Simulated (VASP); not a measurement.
# Sr in VASP: further runs, part 2 of 2

VASP 6.6.1. Earlier steps stand in the parts before.

### Step 3. Single point, PBEsol (strain -0.040 along x and y, +0.000 along z)

Contents of INCAR:

```
SYSTEM = Sr
PREC = Accurate
ENCUT = 500
EDIFF = 1E-6
ISMEAR = 0
SIGMA = 0.15
LREAL = .False.
LASPH = .True.
NELM = 120
ALGO = Normal
ISIF = 2
LWAVE = .False.
LCHARG = .False.
GGA = PS
NBANDS = 11
GGA_COMPAT = .False.
```

Contents of KPOINTS:

```
regular mesh
0
Gamma
  14 14 14
  0 0 0
```

Contents of POSCAR:

```
Sr
1.0
   -2.3280000000      2.3280000000      2.4250000000
    2.3280000000     -2.3280000000      2.4250000000
    2.3280000000      2.3280000000     -2.4250000000
Sr
1
Direct
    0.0000000000      0.0000000000      0.0000000000
```

Potentials or basis: VASP PAW PBE potentials, release 64 (Sr_sv).

Started as:

```
cat potpaw_PBE.64/Sr_sv/POTCAR > POTCAR
mpirun -np 1 vasp_std > vasp.out
```

OUTCAR:

```text
SYSTEM = Sr
   PREC = Accurate
   ENCUT = 500
   EDIFF = 1E-6
   ISMEAR = 0
   LREAL = .False.
   LASPH = .True.
   NELM = 120
   ISIF = 2
   GGA = PS

 ion  position               nearest neighbor table
   1  0.000  0.000  0.000-

  LATTYP: Found a body centered tetragonal cell.
 ALAT       =     4.6560000000
 C/A-ratio  =     1.0416666667

  Lattice vectors:

 A1 = (  -2.3280000000,   2.3280000000,   2.4250000000)
 A2 = (   2.3280000000,  -2.3280000000,   2.4250000000)
 A3 = (   2.3280000000,   2.3280000000,  -2.4250000000)

Analysis of symmetry for initial positions (statically):
=====================================================================
 Subroutine PRICEL returns:
 Original cell was already a primitive cell.

 Routine SETGRP: Setting up the symmetry group for a
 body centered tetragonal supercell.

 Subroutine GETGRP returns: Found 16 space group operations
 (whereof 16 operations were pure point group operations)
 out of a pool of 16 trial point group operations.

The static configuration has the point symmetry D_4h.

Analysis of symmetry for dynamics (positions and initial velocities):
=====================================================================
 Subroutine PRICEL returns:
 Original cell was already a primitive cell.

 Routine SETGRP: Setting up the symmetry group for a
 body centered tetragonal supercell.

 Subroutine GETGRP returns: Found 16 space group operations
 (whereof 16 operations were pure point group operations)
 out of a pool of 16 trial point group operations.

The dynamic configuration has the point symmetry D_4h.

 Subroutine INISYM returns: Found 16 space group operations
 (whereof 16 operations are pure point group operations),
 and found     1 'primitive' translations

----------------------------------------------------------------------------------------

                                     Primitive cell

  volume of cell :      52.5700

[... 112 lines left out ...]
   LHFCALC =     F    Hartree Fock is set to
   AEXX    =    0.0000 exact exchange contribution
   IVDW    =     0    specifies the selected vdW correction
   LEPSILON=     F    determine dielectric tensor
   LRPA    =     F    only Hartree local field effects (RPA)
 non-spin polarized calculation
 Gauss-broadening in eV      SIGMA  =   0.15
  energy-cutoff  :      500.00
  volume of cell :       52.57
 maximum number of plane-waves:      1354
 NGX is ok and might be reduce to    30

 number of electron      10.0000000 magnetization

 Free energy of the ion-electron system (eV)
  ---------------------------------------------------
  ext. energy  EPLUGINS =         0.00000000
  ---------------------------------------------------
  free energy    TOTEN  =        -1.84128439 eV

  energy without entropy =       -1.82874219  energy(sigma->0) =       -1.83501329

 E-fermi :   1.6430     XC(G=0):  -7.5709

 val. band max:        1.6354988164   @ k =  -0.2857   0.5000   0.2857
 cond. band min:       1.6485057635   @ k =  -0.3571  -0.4286   0.1429
 fundamental gap:      0.0130069471
 Fermi energy:         1.6429703017

 k-point     1 :       0.0000    0.0000    0.0000
  band No.  band energies     occupation
      1     -34.7953      2.00000
      2     -16.6867      2.00000
      3     -16.6867      2.00000
      4     -16.6838      2.00000
      5      -2.0727      2.00000
      6       3.9893      0.00000
      7       3.9893      0.00000
      8       4.2301      0.00000
      9       5.2815      0.00000
     10       5.6230      0.00000
     11       9.6809      0.00000
[... 309 lines left out ...]
 k-point    24 :       0.2857    0.1429    0.0000
  band No.  band energies     occupation
      1     -34.7788      2.00000
      2     -16.8735      2.00000
      3     -16.7583      2.00000
      4     -16.6977      2.00000
      5       0.0260      2.00000
      6       2.3864      0.00000
      7       2.9769      0.00000
      8       5.1383      0.00000
      9       5.6826      0.00000
     10       6.3657      0.00000
     11       8.1350      0.00000

 [... further k-points ...]

------------------------ aborting loop because EDIFF is reached ----------------------------------------

  FORCE on cell =-STRESS in cart. coord.  units (eV):
  Direction    XX          YY          ZZ          XY          YZ          ZX
  --------------------------------------------------------------------------------------
  -------------------------------------------------------------------------------------
  Total       -0.0971892     -0.0971892     -0.1227324      0.0000000     -0.0000000      0.0000000
  in kB       -2.9620397     -2.9620397     -3.7405204      0.0000000     -0.0000000      0.0000000
  external PRESSURE =      -3.2215333 kB  Pullay stress =       0.0000000 kB

 VOLUME and BASIS-vectors are now :
 -----------------------------------------------------------------------------
  energy-cutoff  :      500.00
  volume of cell :       52.57
      direct lattice vectors                 reciprocal lattice vectors
    -2.328000000  2.328000000  2.425000000     0.000000000  0.214776632  0.206185567
     2.328000000 -2.328000000  2.425000000     0.214776632  0.000000000  0.206185567
     2.328000000  2.328000000 -2.425000000     0.214776632  0.214776632  0.000000000

 POSITION                                       TOTAL-FORCE (eV/Angst)
 -----------------------------------------------------------------------------------
      0.00000      0.00000      0.00000         0.000000     -0.000000      0.000000
 -----------------------------------------------------------------------------------
    total drift:                               -0.000000     -0.000000      0.000000

  FREE ENERGIE OF THE ION-ELECTRON SYSTEM (eV)
  ---------------------------------------------------
  free  energy   TOTEN  =        -1.8412843884 eV

  energy  without entropy=       -1.8287421884  energy(sigma->0) =       -1.83501329
```

stdout:

```text
POSCAR found type information on POSCAR Sr
 POSCAR found :  1 types and       1 ions
 scaLAPACK will be used
 -----------------------------------------------------------------------------
|                                                                             |
|                                                                             |
|     You enforced a specific xc type in the INCAR file but a different       |
|     I HOPE YOU KNOW WHAT YOU ARE DOING!                                     |
|                                                                             |
 -----------------------------------------------------------------------------

 LDA part: xc-table for (Slater+PW92), standard interpolation
 POSCAR, INCAR and KPOINTS ok, starting setup
 FFT: planning ... GRIDC
 FFT: planning ... GRID_SOFT
 FFT: planning ... GRID
 WAVECAR not read
 entering main loop
```

It took 2.2 min on 1 thread of Intel Xeon 8481C, shared host; peak memory 0.27 GiB.

Results:

```yaml
Free_energy: -1.8413 eV
Pressure: -0.3 GPa
Band_gap_on_the_k_mesh: zero (bands 5 and 6 overlap by 0.41 eV)
```

Stress tensor (GPa, compression positive):
```
-0.30  0.00  0.00
 0.00 -0.30  0.00
 0.00  0.00 -0.37
```

Caveat: the cell differs from its parent crystal (strain -0.040 along x and y, +0.000 along z); the PAW data sets were made with another functional, which shifts forces and pressure a little.

### Step 4. Single point, PBEsol (strain -0.080 along x and y, -0.080 along z)

Contents of INCAR:

```
PREC = Accurate
ENCUT = 500
EDIFF = 1E-6
ISMEAR = 0
SIGMA = 0.15
LREAL = F
LASPH = T
NELM = 120
ALGO = Normal
ISIF = 2
LWAVE = F
LCHARG = T
GGA = PS
LELF = T
LVHAR = T
NBANDS = 11
GGA_COMPAT = F
```

Contents of KPOINTS:

```
regular mesh
0
Gamma
  14 14 14
```

Contents of POSCAR:

```
Sr
1.0
   -2.2310000000      2.2310000000      2.2310000000
    2.2310000000     -2.2310000000      2.2310000000
    2.2310000000      2.2310000000     -2.2310000000
Sr
1
Direct
    0.0000000000      0.0000000000      0.0000000000
```

Started as:

```
cat potpaw_PBE.64/Sr_sv/POTCAR > POTCAR
mpirun -np 1 vasp_std > vasp.out
```

Wall time 29 s (1 thread of Intel Xeon 8481C, shared host); peak memory 0.19 GiB.

It converged, with:

```yaml
Free_energy: -1.8011 eV
Pressure: 2.2 GPa
Band_gap_on_the_k_mesh: zero (bands 5 and 6 overlap by 0.77 eV)
```

Levels at points of the mesh, in eV from the Fermi level:
```csv
k point,band 2,band 3,band 4,band 5,band 6,band 7,band 8,band 9
"(0.00, 0.00, 0.00)",-17.90,-17.90,-17.90,-3.89,2.68,2.68,2.68,4.30
"(0.50, 0.00, 0.00)",-18.32,-18.03,-17.90,-1.11,0.70,1.25,4.19,4.96
"(0.50, 0.50, 0.50)",-18.19,-18.19,-18.19,-0.39,-0.39,4.64,4.64,4.64
```

Caveat: the cell differs from its parent crystal (strain -0.080 along x and y, -0.080 along z); the PAW data sets were made with another functional, which shifts forces and pressure a little.

### Step 5. Single point, PBEsol (strain +0.040 along x and y, +0.040 along z)

Contents of INCAR:

```
SYSTEM = Sr
ALGO = Normal
EDIFF = 1E-6
ENCUT = 500
GGA = PS
GGA_COMPAT = .FALSE.
ISIF = 2
ISMEAR = 0
LASPH = .TRUE.
LCHARG = .FALSE.
LREAL = .FALSE.
LWAVE = .FALSE.
NBANDS = 11
NELM = 120
PREC = Accurate
SIGMA = 0.15
```

Contents of KPOINTS:

```
k-points
0
G
  14 14 14
  0 0 0
```

Contents of POSCAR:

```
Sr
1.0
   -2.5220000000      2.5220000000      2.5220000000
    2.5220000000     -2.5220000000      2.5220000000
    2.5220000000      2.5220000000     -2.5220000000
Sr
1
Direct
    0.0000000000      0.0000000000      0.0000000000
```

Potentials or basis: VASP PAW PBE potentials, release 64 (Sr_sv).

Started as:

```
cat potpaw_PBE.64/Sr_sv/POTCAR > POTCAR
mpirun -np 1 vasp_std > vasp.out
```

OUTCAR:

```text
SYSTEM = Sr
   EDIFF = 1E-6
   ENCUT = 500
   GGA = PS
   ISIF = 2
   ISMEAR = 0
   LASPH = .TRUE.
   LREAL = .FALSE.
   NELM = 120
   PREC = Accurate

 ion  position               nearest neighbor table
   1  0.000  0.000  0.000-

  LATTYP: Found a body centered cubic cell.
 ALAT       =     5.0440000000

  Lattice vectors:

 A1 = (  -2.5220000000,   2.5220000000,   2.5220000000)
 A2 = (   2.5220000000,  -2.5220000000,   2.5220000000)
 A3 = (   2.5220000000,   2.5220000000,  -2.5220000000)

Analysis of symmetry for initial positions (statically):
=====================================================================
 Subroutine PRICEL returns:
 Original cell was already a primitive cell.

 Routine SETGRP: Setting up the symmetry group for a
 body centered cubic supercell.

 Subroutine GETGRP returns: Found 48 space group operations
 (whereof 48 operations were pure point group operations)
 out of a pool of 48 trial point group operations.

The static configuration has the point symmetry O_h .

Analysis of symmetry for dynamics (positions and initial velocities):
=====================================================================
 Subroutine PRICEL returns:
 Original cell was already a primitive cell.

 Routine SETGRP: Setting up the symmetry group for a
 body centered cubic supercell.

 Subroutine GETGRP returns: Found 48 space group operations
 (whereof 48 operations were pure point group operations)
 out of a pool of 48 trial point group operations.

The dynamic configuration has the point symmetry O_h .

 Subroutine INISYM returns: Found 48 space group operations
 (whereof 48 operations are pure point group operations),
 and found     1 'primitive' translations

----------------------------------------------------------------------------------------

                                     Primitive cell

[... 112 lines left out ...]
   LORBIT       =      0    0 simple, 1 ext, 2 COOP (PROOUT), +10 PAW based schemes
   GGA     = PS    functional components
   LHFCALC =     F    Hartree Fock is set to
   AEXX    =    0.0000 exact exchange contribution
   IVDW    =     0    specifies the selected vdW correction
   LEPSILON=     F    determine dielectric tensor
   LRPA    =     F    only Hartree local field effects (RPA)
 non-spin polarized calculation
 Gauss-broadening in eV      SIGMA  =   0.15
  energy-cutoff  :      500.00
  volume of cell :       64.16
 maximum number of plane-waves:      1652
   NGX = 15   NGY = 15   NGZ = 15

 number of electron      10.0000000 magnetization

 Free energy of the ion-electron system (eV)
  ---------------------------------------------------
  ext. energy  EPLUGINS =         0.00000000
  ---------------------------------------------------
  free energy    TOTEN  =        -1.75315213 eV

  energy without entropy =       -1.73515956  energy(sigma->0) =       -1.74415585

 E-fermi :   1.0318     XC(G=0):  -6.9705

 val. band max:        1.0273898824   @ k =  -0.4286   0.5000   0.3571
 cond. band min:       1.0424184597   @ k =   0.5000   0.5000   0.2857
 fundamental gap:      0.0150285773
 Fermi energy:         1.0317973665

 k-point     1 :       0.0000    0.0000    0.0000
  band No.  band energies     occupation
      1     -35.8494      2.00000
      2     -17.7654      2.00000
      3     -17.7654      2.00000
      4     -17.7654      2.00000
      5      -2.3999      2.00000
      6       3.1831      0.00000
      7       3.1831      0.00000
      8       3.1831      0.00000
      9       4.3483      0.00000
     10       4.3483      0.00000
     11       8.5456      0.00000
[... 309 lines left out ...]
 k-point    24 :       0.3571    0.2857    0.0000
  band No.  band energies     occupation
      1     -35.8413      2.00000
      2     -17.8523      2.00000
      3     -17.8351      2.00000
      4     -17.7795      2.00000
      5       0.9390      1.61857
      6       1.1466      0.27917
      7       1.4871      0.00002
      8       4.2347      0.00000
      9       4.5643      0.00000
     10       4.6211      0.00000
     11       6.3003      0.00000

 [... further k-points ...]

------------------------ aborting loop because EDIFF is reached ----------------------------------------

  FORCE on cell =-STRESS in cart. coord.  units (eV):
  Direction    XX          YY          ZZ          XY          YZ          ZX
  --------------------------------------------------------------------------------------
  -------------------------------------------------------------------------------------
  Total       -0.7484408     -0.7484408     -0.7484408     -0.0000000     -0.0000000      0.0000000
  in kB      -18.6884281    -18.6884281    -18.6884281     -0.0000000     -0.0000000      0.0000000
  external PRESSURE =     -18.6884281 kB  Pullay stress =       0.0000000 kB

 VOLUME and BASIS-vectors are now :
 -----------------------------------------------------------------------------
  energy-cutoff  :      500.00
  volume of cell :       64.16
      direct lattice vectors                 reciprocal lattice vectors
    -2.522000000  2.522000000  2.522000000     0.000000000  0.198255353  0.198255353
     2.522000000 -2.522000000  2.522000000     0.198255353  0.000000000  0.198255353
     2.522000000  2.522000000 -2.522000000     0.198255353  0.198255353  0.000000000

 POSITION                                       TOTAL-FORCE (eV/Angst)
 -----------------------------------------------------------------------------------
      0.00000      0.00000      0.00000        -0.000000     -0.000000     -0.000000
 -----------------------------------------------------------------------------------
    total drift:                                0.000000      0.000000     -0.000000

  FREE ENERGIE OF THE ION-ELECTRON SYSTEM (eV)
  ---------------------------------------------------
  free  energy   TOTEN  =        -1.7531521335 eV

  energy  without entropy=       -1.7351595573  energy(sigma->0) =       -1.74415585
```

OSZICAR:

```text
N       E                     dE             d eps       ncg     rms          rms(c)
DAV:   1     0.338355871978E+02    0.33836E+02   -0.45197E+03  2288   0.746E+02
DAV:   2    -0.554025775192E-01   -0.33891E+02   -0.33338E+02  2671   0.145E+02
DAV:   3    -0.167526891435E+01   -0.16199E+01   -0.15993E+01  3405   0.231E+01
DAV:   4    -0.174826182747E+01   -0.72993E-01   -0.72853E-01  3064   0.461E+00
DAV:   5    -0.174997946390E+01   -0.17176E-02   -0.17175E-02  3277   0.549E-01    0.104E+01
DAV:   6    -0.175179361477E+01   -0.18142E-02   -0.68426E-03  2792   0.931E-01    0.577E+00
DAV:   7    -0.175306144298E+01   -0.12678E-02   -0.12166E-02  2724   0.121E+00    0.271E-01
DAV:   8    -0.175311716585E+01   -0.55723E-04   -0.13470E-03  3641   0.222E-01    0.520E-02
DAV:   9    -0.175314067728E+01   -0.23511E-04   -0.14773E-05  2735   0.320E-02    0.266E-02
DAV:  10    -0.175315241567E+01   -0.11738E-04   -0.41513E-06  2975   0.181E-02    0.504E-03
DAV:  11    -0.175315213350E+01    0.28216E-06   -0.32916E-07  1924   0.390E-03
   1 F= -.17531521E+01 E0= -.17441558E+01  d E =-.179926E-01
```

Run time: 19 s. Hardware: 1 thread of Intel Xeon 8481C, shared host; peak memory 0.22 GiB.

Results:

| Item | Value |
| --- | --- |
| Free energy | -1.7532 eV |
| Pressure | -1.9 GPa |
| Band gap on the k mesh | zero (bands 5 and 6 overlap by 0.20 eV) |

Caveat: the cell differs from its parent crystal (strain +0.040 along x and y, +0.040 along z); the PAW data sets were made with another functional, which shifts forces and pressure a little.

### Step 6. Single point, PBEsol (strain +0.000 along x and y, +0.040 along z)

Contents of INCAR:

```
PREC = Accurate
ENCUT = 500
EDIFF = 1E-6
ISMEAR = 0
SIGMA = 0.15
LREAL = False
LASPH = True
NELM = 120
ALGO = Normal
ISIF = 2
LWAVE = False
LCHARG = True
GGA = PS
LELF = True
LVHAR = True
NBANDS = 11
GGA_COMPAT = False
```

Contents of KPOINTS:

```
Automatic mesh
0
Gamma
  14 14 14
```

Contents of POSCAR:

```
Sr
1.0
   -2.4250000000      2.4250000000      2.5220000000
    2.4250000000     -2.4250000000      2.5220000000
    2.4250000000      2.4250000000     -2.5220000000
Sr
1
Direct
    0.0000000000      0.0000000000      0.0000000000
```

Potentials or basis: VASP PAW PBE potentials, release 64 (Sr_sv).

Started as:

```
cat potpaw_PBE.64/Sr_sv/POTCAR > POTCAR
mpirun -np 1 vasp_std > vasp.out
```

Run time: 53 s. Hardware: 1 thread of Intel Xeon (Emerald Rapids), shared host; peak memory 0.28 GiB.

The run converged. Its results:

```
Free energy            : -1.8030 eV
Pressure               : -1.4 GPa
Band gap on the k mesh : zero (bands 5 and 6 overlap by 0.22 eV)
```

Levels at points of the mesh, in eV from the Fermi level:
```
           k point  band 2  band 3  band 4  band 5  band 6  band 7  band 8  band 9
(0.00, 0.00, 0.00)  -18.62  -18.62  -18.62   -3.55    2.19    2.19    2.39    3.35
(0.50, 0.00, 0.00)  -18.77  -18.67  -18.62   -1.01    0.09    1.26    3.18    3.93
(0.50, 0.50, 0.00)  -18.77  -18.67  -18.62   -0.93    0.19    1.04    3.44    4.03
(0.50, 0.50, 0.50)  -18.74  -18.73  -18.73   -0.09   -0.02    2.97    3.47    3.47
```

Caveat: the cell differs from its parent crystal (strain +0.000 along x and y, +0.040 along z); the PAW data sets were made with another functional, which shifts forces and pressure a little.

### Step 7. Summary

| cell | gap on the mesh (eV) | pressure (GPa) |
| --- | --- | --- |
| a = 4.536 Å, angles 109.5°, 1 atom | none | -2.3 |
| a = 4.089 Å, angles 110.6, 110.6, 107.3°, 1 atom | none | -0.3 |
| a = 3.864 Å, angles 109.5°, 1 atom | none | 2.2 |
| a = 4.368 Å, angles 109.5°, 1 atom | none | -1.9 |
| a = 4.257 Å, angles 110.5, 110.5, 107.3°, 1 atom | none | -1.4 |

Alike in all rows: task single point; level PBEsol; potentials or basis VASP PAW PBE potentials, release 64 (Sr_sv); no spin polarisation; k mesh 14 × 14 × 14; cutoff (eV) 500; smearing gaussian 0.15 eV.

Caveats: the PAW data sets were made with another functional, which shifts forces and pressure a little.

Total energies depend on the potentials used, so only differences within one code and one set of settings carry meaning.

The gap in the log of VASP goes by the Fermi energy; the results here count the filled bands.